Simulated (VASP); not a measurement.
A run of VASP 6.6.1 is set up as follows.

File INCAR:

```
PREC = Accurate
ENCUT = 600
EDIFF = 1E-6
ISMEAR = 0
SIGMA = 0.02
LREAL = False
LASPH = True
NELM = 120
ALGO = Normal
ISIF = 2
LWAVE = False
LCHARG = False
GGA = PS
NBANDS = 26
GGA_COMPAT = False
```

Contents of KPOINTS:

```
regular mesh
0
Gamma
  6 6 4
```

The input POSCAR:

```
ZnO
1.0
    3.2309096856      0.0000000000      0.0000000000
   -1.6154548428      2.7980498651      0.0000000000
    0.0000000000      0.0000000000      5.2156080647
Zn O
2 2
Direct
    0.3333333333      0.6666666667      0.0015299808
    0.6666666667      0.3333333333      0.5015299808
    0.3333333333      0.6666666667      0.3804700192
    0.6666666667      0.3333333333      0.8804700192
```

Potentials or basis: VASP PAW PBE potentials, release 64 (Zn, O).

Command:

```bash
$ cat potpaw_PBE.64/Zn/POTCAR potpaw_PBE.64/O/POTCAR > POTCAR
$ mpirun -np 1 vasp_std > vasp.out
```

Predict the pressure.

0.4 GPa.

What does it give for the band gap on the k mesh?

0.69 eV.

Caveat: semilocal functionals underestimate gaps, and a narrow one can read as zero; the PAW data sets were made with another functional, which shifts forces and pressure a little.

Time and hardware: the PBEsol single point behind this (4 atoms in its input) took 23 s on one MPI rank of AMD EPYC 7R13 (Zen 3). The host was shared with other jobs.
